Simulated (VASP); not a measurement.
# Be3Te2Se (F222) in VASP: relaxation of cell and atoms with PBE

Aim: the relaxation of cell and atoms of Be3Te2Se with PBE.

Program: VASP 6.6.1. These are calculated values, not measurements. Logs are shortened: lines on timing, memory, paths and dates and some standing lists are left out, and cuts for length are marked.

### Step 1. The cell of the first run

The structure is orthorhombic, space group F222 (No. 22). The conventional cell has a = 7.483 Å, b = 8.178 Å, c = 8.604 Å, α = 90.00°, β = 90.00°, γ = 90.00°. Within 3.7 Å of Be (site symmetry 222) lie 4 Te at 2.77 Å and 4 Be at 3.01 Å and 4 Se at 3.51 Å. Be (site symmetry 2) has 1 Se at 2.39 Å and 4 Te at 2.42 to 3.31 Å and 3 Be at 2.71 to 3.01 Å within 3.4 Å. Te (site symmetry 2) has 1 Se at 2.29 Å and 4 Be at 2.42 to 2.77 Å within 3.0 Å. Within 3.0 Å of Se (site symmetry 222) lie 2 Te at 2.29 Å and 2 Be at 2.39 Å.

The cell was generated, and may not be a known phase.

### Step 2. Relaxation of cell and atoms, PBE

INCAR reads:

```
  ALGO = Normal
  EDIFF = 1E-7
  EDIFFG = -0.08
  ENCUT = 600
  GGA = PE
  GGA_COMPAT = False
  IBRION = 2
  ISIF = 3
  ISMEAR = 0
  LASPH = True
  LCHARG = False
  LREAL = False
  LWAVE = False
  NELM = 120
  NELMIN = 4
  NSW = 36
  PREC = Accurate
  SIGMA = 0.15
```

KPOINTS reads:

```
k-points
0
Gamma
  3 3 3
```

POSCAR reads:

```
Be3Te2Se
1.0
    0.0000000000      4.0890726800      4.3020309200
    3.7413509700      0.0000000000      4.3020309200
    3.7413509700      4.0890726800      0.0000000000
Be Te Se
3 2 1
Direct
    0.5000000000      0.5000000000      0.5000000000
    0.0690220300      0.4309779700      0.4309779700
    0.4309779700      0.0690220300      0.0690220300
    0.4836067600      0.4836067600      0.0163932400
    0.0163932400      0.0163932400      0.4836067600
    0.7500000000      0.7500000000      0.7500000000
```

Potentials or basis: VASP PAW PBE potentials, release 64 (Be, Te, Se).

The run is started by

```bash
cat potpaw_PBE.64/Be/POTCAR potpaw_PBE.64/Te/POTCAR potpaw_PBE.64/Se/POTCAR > POTCAR
mpirun -np 1 vasp_std > vasp.out
```

OUTCAR:

```text
EDIFF = 1E-7
   EDIFFG = -0.08
   ENCUT = 600
   GGA = PE
   IBRION = 2
   ISIF = 3
   ISMEAR = 0
   LASPH = True
   LREAL = False
   NELM = 120
   NELMIN = 4
   NSW = 36
   PREC = Accurate

 ion  position               nearest neighbor table
   1  0.500  0.500  0.500-   5 2.77   5 2.77   4 2.77   4 2.77
   2  0.069  0.431  0.431-   6 2.39   5 2.42   4 2.42
   3  0.431  0.069  0.069-   6 2.39   5 2.42   4 2.42
   4  0.484  0.484  0.016-   6 2.29   3 2.42   2 2.42   1 2.77   1 2.77
   5  0.016  0.016  0.484-   6 2.29   3 2.42   2 2.42   1 2.77   1 2.77
   6  0.750  0.750  0.750-   4 2.29   5 2.29   2 2.39   3 2.39

  LATTYP: Found a face centered orthorhombic cell.
 ALAT       =     7.4827019400
 B/A-ratio  =     1.0929401472
 C/A-ratio  =     1.1498602923

  Lattice vectors:

 A1 = (   0.0000000000,   4.0890726800,   4.3020309200)
 A2 = (   3.7413509700,   0.0000000000,   4.3020309200)
 A3 = (   3.7413509700,   4.0890726800,   0.0000000000)

Analysis of symmetry for initial positions (statically):
=====================================================================
 Subroutine PRICEL returns:
 Original cell was already a primitive cell.

 Routine SETGRP: Setting up the symmetry group for a
 face centered orthorhombic supercell.

 Subroutine GETGRP returns: Found  4 space group operations
 (whereof  4 operations were pure point group operations)
 out of a pool of  8 trial point group operations.

The static configuration has the point symmetry D_2 .

Analysis of symmetry for dynamics (positions and initial velocities):
=====================================================================
 Subroutine PRICEL returns:
 Original cell was already a primitive cell.

 Routine SETGRP: Setting up the symmetry group for a
 face centered orthorhombic supercell.

 Subroutine GETGRP returns: Found  4 space group operations
 (whereof  4 operations were pure point group operations)
 out of a pool of  8 trial point group operations.

The dynamic configuration has the point symmetry D_2 .

 Subroutine INISYM returns: Found  4 space group operations
 (whereof  4 operations are pure point group operations),
 and found     1 'primitive' translations

----------------------------------------------------------------------------------------

                                     Primitive cell

  volume of cell :     131.6306

  direct lattice vectors                    reciprocal lattice vectors
     0.000000000  4.089072680  4.302030920    -0.133641565  0.122277112  0.116224176
     3.741350970  0.000000000  4.302030920     0.133641565 -0.122277112  0.116224176
     3.741350970  4.089072680  0.000000000     0.133641565  0.122277112 -0.116224176

[... 80 lines left out ...]
   ISIF   =      3    stress and relaxation
   ISYM   =      2    0-nonsym 1-usesym 2-fastsym
   POTIM  = 0.5000    time-step for ionic-motion
   TEBEG  =    0.0;   TEEND  =   0.0 temperature during run
   PSTRESS=    0.0 pullay stress
   NELECT =      24.0000    total number of electrons
   NUPDOWN=      -1.0000    fix difference up-down
   EMIN   =  10.00;   EMAX   =-10.00  energy-range for DOS
   EFERMI =   0.00;   METHOD = LEGACY
   ISMEAR =     0;   SIGMA  =   0.15  broadening in eV -4-tet -1-fermi 0-gaus
   EFERMI_NEDOS =   21; number of points for ismear=-14 and -15
   IALGO  =     38    algorithm
   IMIX   =      4    mixing-type and parameters
     AMIX     =   0.40;   BMIX     =  1.00
     AMIX_MAG =   1.60;   BMIX_MAG =  1.00
  volume/ion in A,a.u.               =      21.94       148.05
  Fermi-wavevector in a.u.,A,eV,Ry     =   0.928310  1.754251 11.724946  0.861759
  Thomas-Fermi vector in A             =   2.054473
   LORBIT       =      0    0 simple, 1 ext, 2 COOP (PROOUT), +10 PAW based schemes
   GGA     = PE    functional components
   LHFCALC =     F    Hartree Fock is set to
   AEXX    =    0.0000 exact exchange contribution
   IVDW    =     0    specifies the selected vdW correction
   LEPSILON=     F    determine dielectric tensor
   LRPA    =     F    only Hartree local field effects (RPA)
 conjugate gradient relaxation of ions
 non-spin polarized calculation
 Gauss-broadening in eV      SIGMA  =   0.15
  energy-cutoff  :      600.00
  volume of cell :      131.63
 maximum number of plane-waves:      4406
   NGX = 23   NGY = 23   NGZ = 23

--------------------------------------- Ionic step        1  -------------------------------------------

 number of electron      23.9999999 magnetization

 Free energy of the ion-electron system (eV)
  ---------------------------------------------------
  ext. energy  EPLUGINS =         0.00000000
  ---------------------------------------------------
  free energy    TOTEN  =       -14.89696543 eV

  energy without entropy =      -14.86833600  energy(sigma->0) =      -14.88265072

------------------------ aborting loop because EDIFF is reached ----------------------------------------

  FORCE on cell =-STRESS in cart. coord.  units (eV):
  Direction    XX          YY          ZZ          XY          YZ          ZX
  --------------------------------------------------------------------------------------
  -------------------------------------------------------------------------------------
  Total        0.5564710     -2.3956255     28.2834080      0.0000000      0.0000000      0.0000000
  in kB        6.7732374    -29.1590053    344.2591697      0.0000000      0.0000000      0.0000000
  external PRESSURE =     107.2911339 kB  Pullay stress =       0.0000000 kB
[... 101 lines left out ...]
  FREE ENERGIE OF THE ION-ELECTRON SYSTEM (eV)
  ---------------------------------------------------
  free  energy   TOTEN  =       -19.1302279475 eV

  energy  without entropy=      -19.1277355426  energy(sigma->0) =      -19.12898175

[... ionic steps 4 to 14 ...]

--------------------------------------- Ionic step       15  -------------------------------------------

 number of electron      23.9999999 magnetization

------------------------ aborting loop because EDIFF is reached ----------------------------------------
[... 75 lines left out ...]
--------------------------------------- Ionic step       17  -------------------------------------------

 number of electron      24.0000001 magnetization

 Free energy of the ion-electron system (eV)
  ---------------------------------------------------
  ext. energy  EPLUGINS =         0.00000000
  ---------------------------------------------------
  free energy    TOTEN  =       -20.87686340 eV

  energy without entropy =      -20.87665290  energy(sigma->0) =      -20.87675815

 E-fermi :   4.2576     XC(G=0):  -8.7660

 val. band max:        3.9540866019   @ k =   0.0000   0.3333   0.3333
 cond. band min:       4.5609973853   @ k =   0.3333   0.3333   0.0000
 fundamental gap:      0.6069107834
 Fermi energy:         4.2576368116

 k-point     1 :       0.0000    0.0000    0.0000
  band No.  band energies     occupation
      1      -8.9993      2.00000
      2      -7.5286      2.00000
      3      -6.7590      2.00000
      4      -1.6697      2.00000
      5      -0.7287      2.00000
      6       0.5116      2.00000
[... 174 lines left out ...]
  FREE ENERGIE OF THE ION-ELECTRON SYSTEM (eV)
  ---------------------------------------------------
  free  energy   TOTEN  =       -20.8768634012 eV

  energy  without entropy=      -20.8766529032  energy(sigma->0) =      -20.87675815

 reached required accuracy - stopping structural energy minimisation
```

OSZICAR:

```text
N       E                     dE             d eps       ncg     rms          rms(c)
DAV:   1     0.117066969933E+03    0.11707E+03   -0.99030E+03   256   0.136E+03
DAV:   2    -0.396584350401E+01   -0.12103E+03   -0.11929E+03   320   0.204E+02
DAV:   3    -0.148632499567E+02   -0.10897E+02   -0.10768E+02   376   0.673E+01
[... 194 lines left out ...]
DAV:   4    -0.208769055371E+02    0.17049E-03   -0.23166E-04   360   0.904E-02    0.585E-02
DAV:   5    -0.208768639037E+02    0.41633E-04   -0.14452E-04   368   0.652E-02    0.272E-02
DAV:   6    -0.208768637093E+02    0.19440E-06   -0.16458E-05   320   0.228E-02    0.114E-02
DAV:   7    -0.208768634986E+02    0.21070E-06   -0.14156E-06   376   0.755E-03    0.361E-03
DAV:   8    -0.208768634012E+02    0.97392E-07   -0.21440E-07   248   0.288E-03
  17 F= -.20876863E+02 E0= -.20876758E+02  d E =-.747138E-02
```

CONTCAR:

```text
Be3Te2Se
   1.00000000000000
     0.0000000000000000    3.2926606808651768    6.5341822238672504
     3.1901517584532750    0.0000000000000000    6.5341822238672504
     3.1901517584532750    3.2926606808651768    0.0000000000000000
  Be              Te              Se
     3     2     1
Direct
     0.5000000000000000    0.5000000000000000    0.5000000000000000
     0.0692908089183392    0.4307091910816608    0.4307091910816608
     0.4307091910816608    0.0692908089183392    0.0692908089183392
     0.4130455586185078    0.4130455586185078    0.0869544413814924
     0.0869544413814924    0.0869544413814924    0.4130455586185078
     0.7500000000000000    0.7500000000000000    0.7500000000000000

  0.00000000E+00  0.00000000E+00  0.00000000E+00
  0.00000000E+00  0.00000000E+00  0.00000000E+00
  0.00000000E+00  0.00000000E+00  0.00000000E+00
  0.00000000E+00  0.00000000E+00  0.00000000E+00
  0.00000000E+00  0.00000000E+00  0.00000000E+00
  0.00000000E+00  0.00000000E+00  0.00000000E+00
```

It took 7.8 min on 1 thread of Intel Xeon 8481C, shared host; peak memory 0.35 GiB.

Results:

| Property | Result |
| --- | --- |
| Free energy | -20.8769 eV |
| Relaxed volume | 22.88 Å³/atom |
| Relaxed cell | a = 7.317 Å, b = 7.271 Å, c = 4.585 Å, α = 72.22°, β = 71.14°, γ = 36.63° |
| Space group after relaxing (to 0.1 Å) | F222 (No. 22) |
| Energy gained by relaxing | 996.6 meV/atom |
| Ionic steps | 17 |
| Pressure after relaxing | -0.2 GPa |
| Largest force after relaxing | 0.039 eV/Å |
| Band gap on the k mesh | 0.61 eV (least direct gap 0.95 eV) |

Forces on the atoms (eV/Å):
```
Be   0.000  0.000  0.000
Be  -0.020  0.000  0.000
Be   0.020  0.000  0.000
Te   0.000  0.000 -0.039
Te   0.000  0.000  0.039
Se   0.000  0.000  0.000
```

Stress tensor (GPa, compression positive):
```
-0.03  0.00  0.00
 0.00 -0.42  0.00
 0.00  0.00 -0.22
```

Step by step:
```
step  energy change (eV)  largest force (eV/Å)  pressure (GPa)  volume (Å³)
   1              0.0000                7.8155           10.73       131.63
   2             -4.1687                0.7373           -4.90       159.16
   3             -4.2333                0.8033           -5.29       161.53
   4             -4.2905                0.9226           -5.82       166.25
   5             -5.5442                0.3359           -0.45       145.94
   6             -5.5519                0.3558            0.30       144.34
   7             -5.7032                0.4820           -0.29       142.62
   8             -5.7293                0.7714           -0.41       141.58
   9             -5.8488                0.6176           -0.85       139.19
  10             -5.8699                0.5351           -0.99       137.69
  11             -5.9224                0.0884            1.00       133.34
  12             -5.9226                0.0951            1.15       133.04
  13             -5.9592                0.0455            0.87       134.35
  14             -5.9702                0.2559            0.52       136.14
  15             -5.9724                0.1955            0.61       135.65
  16             -5.9748                0.1114           -0.88       138.63
  17             -5.9799                0.0389           -0.22       137.27
```

Final structure:
```
Be Te Se
1.0
     0.00000    3.29266    6.53418
     3.19015    0.00000    6.53418
     3.19015    3.29266    0.00000
Be Te Se
3 2 1
Direct
  0.50000 0.50000 0.50000
  0.06929 0.43071 0.43071
  0.43071 0.06929 0.06929
  0.41305 0.41305 0.08695
  0.08695 0.08695 0.41305
  0.75000 0.75000 0.75000
```

Levels at points of the mesh, in eV from the valence-band top:
```tsv
k point	band 10	band 11	band 12	band 13	band 14	band 15
(0.00, 0.00, 0.00)	-0.54	-0.39	-0.30	0.77	1.03	2.95
```

Caveat: the k points lie up to 0.48 Å⁻¹ apart in the final cell; semilocal functionals underestimate gaps, and a narrow one can read as zero; a cell axis changed by over 15 % at a fixed basis, so the end point is rough; spin-orbit coupling is left out, which moves the levels of the heavy elements; the relaxation stopped at a loose force limit of 0.08 eV/Å, so its end isn't a converged minimum. A k mesh can miss the band edges.
